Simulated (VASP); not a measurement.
# GaSb (P1) in VASP: single point with PBE

Aim: the single point of GaSb with PBE.

Program: VASP 6.6.1. These are calculated values, not measurements. Logs are shortened: lines on timing, memory, paths and dates and some standing lists are left out, and cuts for length are marked.

### Step 1. The cell of the first run

The typed cell holds 2 atoms: a = 4.425 Å, b = 4.210 Å, c = 4.355 Å, α = 60.91°, β = 60.23°, γ = 62.27°.

### Step 2. Single point, PBE, non-collinear spin, zero start, spin-orbit coupling

INCAR reads:

```
PREC     = Accurate       # precision mode
ENCUT    = 520            # plane-wave cutoff, eV
EDIFF    = 1E-7           # SCF threshold, eV
ISMEAR   = -1             # smearing method
SIGMA    = 0.1            # smearing width, eV
LREAL    = False          # projectors in reciprocal space
LASPH    = True           # aspherical terms in the spheres
NELM     = 150            # most SCF steps
ALGO     = Normal         # electronic algorithm
ISIF     = 2              # what is computed and relaxed
LWAVE    = False          # write WAVECAR
LCHARG   = True           # write CHGCAR
MAGMOM   = 0 0 0 0 0 0    # initial moments
LORBIT   = 11             # projections on sites
LSORBIT  = True           # spin-orbit coupling
GGA_COMPAT= False        
LORBMOM  = True         
GGA      = PE             # functional
LVHAR    = True         
NBANDS   = 30             # bands
```

KPOINTS reads:

```
Automatic mesh
0
Gamma
  5 5 5
  0 0.5 0
```

POSCAR reads:

```
GaSb
1.0
   -0.1086991800      3.1999519700      3.0542063800
    2.9967357000     -0.0110503400      2.9565575400
    3.0260572300      3.1316246600     -0.0403718600
Ga Sb
1 1
Direct
    0.0087620000      0.0425330000      0.9137500000
    0.2411410000      0.2423610000      0.2105120000
```

Potentials or basis: VASP PAW PBE potentials, release 64 (Ga_d, Sb).

Launch:

```
> cat potpaw_PBE.64/Ga_d/POTCAR potpaw_PBE.64/Sb/POTCAR > POTCAR
> mpirun -np 1 vasp_ncl > vasp.out
```

OUTCAR:

```text
PREC = Accurate
   ENCUT = 520
   EDIFF = 1E-7
   ISMEAR = -1
   LREAL = False
   LASPH = True
   NELM = 150
   ISIF = 2
   LORBIT = 11
   LSORBIT = True
   GGA = PE

 ion  position               nearest neighbor table
   1  0.009  0.043  0.914-   2 2.51   2 2.57   2 2.82   2 2.82
   2  0.241  0.242  0.211-   1 2.51   1 2.57   1 2.82   1 2.82

  LATTYP: Found a triclinic cell.
 ALAT       =     4.4680864948
 B/A-ratio  =     1.4197089191
 C/A-ratio  =     0.9421761187
 COS(alpha) =     0.0051909789
 COS(beta)  =     0.4812986969
 COS(gamma) =     0.7274616182

  Lattice vectors:

 A1 = (  -3.1054348800,   3.2110023100,   0.0976488400)
 A2 = (  -0.0793776500,   6.3426269700,   0.0572769800)
 A3 = (  -2.9967357000,   0.0110503400,  -2.9565575400)

Analysis of symmetry for initial positions (statically):
=====================================================================
 Subroutine PRICEL returns:
 Original cell was already a primitive cell.

 Routine SETGRP: Setting up the symmetry group for a
 triclinic supercell.

 Subroutine GETGRP returns: Found  1 space group operations
 (whereof  1 operations were pure point group operations)
 out of a pool of  2 trial point group operations.

The static configuration has the point symmetry C_1 .

Analysis of symmetry for dynamics (positions and initial velocities):
=====================================================================
 Subroutine PRICEL returns:
 Original cell was already a primitive cell.

 Routine SETGRP: Setting up the symmetry group for a
 triclinic supercell.

 Subroutine GETGRP returns: Found  1 space group operations
 (whereof  1 operations were pure point group operations)
 out of a pool of  2 trial point group operations.

The dynamic configuration has the point symmetry C_1 .

Analysis of structural, dynamic, and magnetic symmetry:
=====================================================================
 Subroutine PRICEL returns:
 Original cell was already a primitive cell.

 Routine SETGRP: Setting up the symmetry group for a
 triclinic supercell.

 Subroutine GETGRP returns: Found  1 space group operations
 (whereof  1 operations were pure point group operations)
 out of a pool of  2 trial point group operations.

The overall configuration has the point symmetry C_1 .

 Subroutine INISYM returns: Found  1 space group operations
 (whereof  1 operations are pure point group operations),
 and found     1 'primitive' translations

----------------------------------------------------------------------------------------

                                     Primitive cell

  volume of cell :      58.7874

  direct lattice vectors                    reciprocal lattice vectors
    -0.108699180  3.199951970  3.054206380    -0.157489331  0.154245670  0.160206038
     2.996735700 -0.011050340  2.956557540     0.164896257 -0.157139469  0.170506762
     3.026057230  3.131624660 -0.040371860     0.161507368  0.161157506 -0.163099836

  length of vectors
     4.424893754  4.209724392  4.354965586     0.272507965  0.284527933  0.280460207

  position of ions in fractional coordinates (direct lattice)
     0.008762000  0.042533000  0.913750000
     0.241141000  0.242361000  0.210512000

  ion indices of the primitive-cell ions
   primitive index   ion index
                 1           1
                 2           2

----------------------------------------------------------------------------------------

 KPOINTS: Automatic mesh

Automatic generation of k-mesh.
 Grid dimensions read from file:
 generate k-points for:    5    5    5

 Generating k-lattice:

  Cartesian coordinates                     Fractional coordinates (reciprocal lattice)
    -0.031497866  0.030849134  0.032041208     0.200000000  0.000000000  0.000000000
     0.032979251 -0.031427894  0.034101352    -0.000000000  0.200000000  0.000000000
     0.032301474  0.032231501 -0.032619967    -0.000000000  0.000000000  0.200000000

  Length of vectors
     0.054501593  0.056905587  0.056092041

  Shift w.r.t. Gamma in fractional coordinates (k-lattice)
     0.000000000  0.500000000  0.000000000

 Subroutine IBZKPT returns following result:
 ===========================================

 Found    125 irreducible k-points:

 Following reciprocal coordinates:
            Coordinates               Weight
  0.000000  0.100000 -0.000000      1.000000
 -0.000000 -0.100000  0.000000      1.000000
  0.200000  0.100000  0.000000      1.000000
 -0.200000 -0.100000 -0.000000      1.000000
[... 56 lines left out ...]
   IALGO  =     38    algorithm
   IMIX   =      4    mixing-type and parameters
     AMIX     =   0.40;   BMIX     =  1.00
     AMIX_MAG =   1.60;   BMIX_MAG =  1.00
  volume/ion in A,a.u.               =      29.39       198.36
  Fermi-wavevector in a.u.,A,eV,Ry     =   1.103412  2.085146 16.565336  1.217518
  Thomas-Fermi vector in A             =   2.239870
   LORBIT       =     11    0 simple, 1 ext, 2 COOP (PROOUT), +10 PAW based schemes
   GGA     = PE    functional components
   LHFCALC =     F    Hartree Fock is set to
   AEXX    =    0.0000 exact exchange contribution
   IVDW    =     0    specifies the selected vdW correction
   LEPSILON=     F    determine dielectric tensor
   LRPA    =     F    only Hartree local field effects (RPA)
  energy-cutoff  :      520.00
  volume of cell :       58.79
 maximum number of plane-waves:      3188
 NGX is ok and might be reduce to    36
   NGX = 17   NGY = 15   NGZ = 17

 number of electron      17.9999999 magnetization       0.0000046      0.0000007      0.0000030

 number of electron      17.9999999 magnetization      -0.0000043     -0.0000020     -0.0000014

 number of electron      17.9999999 magnetization       0.0000003     -0.0000002     -0.0000002

 number of electron      17.9999999 magnetization       0.0000002      0.0000000     -0.0000000

 Free energy of the ion-electron system (eV)
  ---------------------------------------------------
  ext. energy  EPLUGINS =         0.00000000
  ---------------------------------------------------
  free energy    TOTEN  =        -7.21313599 eV

  energy without entropy =       -7.20614367  energy(sigma->0) =       -7.20963983

 E-fermi :   4.5919     XC(G=0):  -8.9812

 val. band max:        4.5818699538   @ k =   0.0000   0.1000  -0.0000
 cond. band min:       4.7268302561   @ k =   0.0000  -0.3000   0.0000
 fundamental gap:      0.1449603023
 Fermi energy:         4.5918586668

 k-point     1 :       0.0000    0.1000   -0.0000
  band No.  band energies     occupation
      1     -10.7266      1.00000
      2     -10.7240      1.00000
      3     -10.7049      1.00000
      4     -10.7021      1.00000
      5     -10.2870      1.00000
      6     -10.2831      1.00000
[... 781 lines left out ...]
     29      15.1047      0.00000
     30      15.1701      0.00000

 [... further k-points ...]

------------------------ aborting loop because EDIFF is reached ----------------------------------------

  FORCE on cell =-STRESS in cart. coord.  units (eV):
  Direction    XX          YY          ZZ          XY          YZ          ZX
  --------------------------------------------------------------------------------------
  -------------------------------------------------------------------------------------
  Total        1.1672366      0.5493101      0.8781204      2.0594968     -0.2061913     -0.0429044
  in kB       31.8115999     14.9707712     23.9320929     56.1290549     -5.6194898     -1.1693062
  external PRESSURE =      23.5714880 kB  Pullay stress =       0.0000000 kB

 VOLUME and BASIS-vectors are now :
 -----------------------------------------------------------------------------
  energy-cutoff  :      520.00
  volume of cell :       58.79
      direct lattice vectors                 reciprocal lattice vectors
    -0.108699180  3.199951970  3.054206380    -0.157489331  0.154245670  0.160206038
     2.996735700 -0.011050340  2.956557540     0.164896257 -0.157139469  0.170506762
     3.026057230  3.131624660 -0.040371860     0.161507368  0.161157506 -0.163099836

 POSITION                                       TOTAL-FORCE (eV/Angst)
 -----------------------------------------------------------------------------------
      2.89157      2.88909      0.11562         0.267270      0.458740     -1.620855
      1.33710      1.42821      1.44455        -0.267270     -0.458740      1.620855
 -----------------------------------------------------------------------------------
    total drift:                               -0.000650     -0.000272     -0.000207

  FREE ENERGIE OF THE ION-ELECTRON SYSTEM (eV)
  ---------------------------------------------------
  free  energy   TOTEN  =        -7.2131359853 eV

  energy  without entropy=       -7.2061436723  energy(sigma->0) =       -7.20963983

 orbital moment (x)

 # of ion     p       d       tot
 ----------------------------------------
  1        -0.000  -0.000  -0.000
  2        -0.000  -0.000  -0.000
 ----------------------------------------
           -0.000  -0.000  -0.000

 orbital moment (y)

 # of ion     p       d       tot
 ----------------------------------------
  1        -0.000  -0.000  -0.000
  2         0.000  -0.000   0.000
 ----------------------------------------
            0.000  -0.000   0.000

 orbital moment (z)

 # of ion     p       d       tot
 ----------------------------------------
  1         0.000  -0.000   0.000
  2         0.000  -0.000   0.000
 ----------------------------------------
            0.000  -0.000   0.000

 Spin-Orbit-Coupling matrix elements

 Ion:    1  E_soc:     -0.0126690
 l=   1
     0.0000000    -0.0012782    -0.0013307
    -0.0012782     0.0000000    -0.0013005
    -0.0013307    -0.0013005     0.0000000
 l=   2
     0.0000000    -0.0001481     0.0000000    -0.0001490    -0.0006560
    -0.0001481     0.0000000    -0.0004933    -0.0001521    -0.0001657
     0.0000000    -0.0004933     0.0000000    -0.0004950     0.0000000
    -0.0001490    -0.0001521    -0.0004950     0.0000000    -0.0001659
    -0.0006560    -0.0001657     0.0000000    -0.0001659     0.0000000
 l=   3
     0.0000000     0.0000000     0.0000000     0.0000000     0.0000000     0.0000000     0.0000000
     0.0000000     0.0000000     0.0000000     0.0000000     0.0000000     0.0000000     0.0000000
     0.0000000     0.0000000     0.0000000     0.0000000     0.0000000     0.0000000     0.0000000
     0.0000000     0.0000000     0.0000000     0.0000000     0.0000000     0.0000000     0.0000000
     0.0000000     0.0000000     0.0000000     0.0000000     0.0000000     0.0000000     0.0000000
     0.0000000     0.0000000     0.0000000     0.0000000     0.0000000     0.0000000     0.0000000
     0.0000000     0.0000000     0.0000000     0.0000000     0.0000000     0.0000000     0.0000000

 Ion:    2  E_soc:     -0.1268938
 l=   1
     0.0000000    -0.0210613    -0.0206855
    -0.0210613     0.0000000    -0.0212809
    -0.0206855    -0.0212809     0.0000000
 l=   2
     0.0000000    -0.0000532     0.0000000    -0.0000515    -0.0000910
    -0.0000532     0.0000000    -0.0000656    -0.0000457    -0.0000239
     0.0000000    -0.0000656     0.0000000    -0.0000655     0.0000000
    -0.0000515    -0.0000457    -0.0000655     0.0000000    -0.0000228
    -0.0000910    -0.0000239     0.0000000    -0.0000228     0.0000000
 l=   3
     0.0000000     0.0000000     0.0000000     0.0000000     0.0000000     0.0000000     0.0000000
     0.0000000     0.0000000     0.0000000     0.0000000     0.0000000     0.0000000     0.0000000
     0.0000000     0.0000000     0.0000000     0.0000000     0.0000000     0.0000000     0.0000000
     0.0000000     0.0000000     0.0000000     0.0000000     0.0000000     0.0000000     0.0000000
     0.0000000     0.0000000     0.0000000     0.0000000     0.0000000     0.0000000     0.0000000
     0.0000000     0.0000000     0.0000000     0.0000000     0.0000000     0.0000000     0.0000000
     0.0000000     0.0000000     0.0000000     0.0000000     0.0000000     0.0000000     0.0000000

 total charge

# of ion       s       p       d       tot
------------------------------------------
    1        0.926   0.741   9.961  11.627
    2        1.138   1.329   0.027   2.494
--------------------------------------------------
tot          2.063   2.069   9.988  14.121

 magnetization (x)

# of ion       s       p       d       tot
------------------------------------------
    1       -0.000  -0.000   0.000  -0.000
    2        0.000   0.000  -0.000   0.000
--------------------------------------------------
tot         -0.000  -0.000   0.000  -0.000

 magnetization (y)

# of ion       s       p       d       tot
------------------------------------------
    1        0.000  -0.000   0.000   0.000
    2        0.000  -0.000  -0.000  -0.000
--------------------------------------------------
tot          0.000  -0.000   0.000  -0.000

 magnetization (z)

# of ion       s       p       d       tot
------------------------------------------
    1        0.000   0.000   0.000   0.000
    2        0.000   0.000   0.000   0.000
--------------------------------------------------
tot          0.000   0.000   0.000   0.000
```

Run time: 7.3 min. Hardware: 1 thread of Intel Xeon Platinum 8259CL at 2.50GHz (Skylake/Cascade Lake), shared host; peak memory 0.54 GiB.

Results:

```
Free energy                                           : -7.2131 eV
Pressure                                              : 2.4 GPa
Largest force                                         : 1.706 eV/Å
Net moment                                            : 0.00 μB per cell
Valence electrons inside the program's atomic spheres : Ga 11.63; Sb 2.49
```

Forces on the atoms (eV/Å):
```
Ga   0.267  0.459 -1.621
Sb  -0.267 -0.459  1.621
```

Stress tensor (GPa, compression positive):
```
 3.18  5.61 -0.12
 5.61  1.50 -0.56
-0.12 -0.56  2.39
```

Moments on the atoms (μB; x, y, z):
```
Ga  0.00 0.00 0.00
Sb  0.00 0.00 0.00
```

Caveat: forces of over 1 eV/Å act on the atoms, so gaps and moduli don't describe the material at rest.
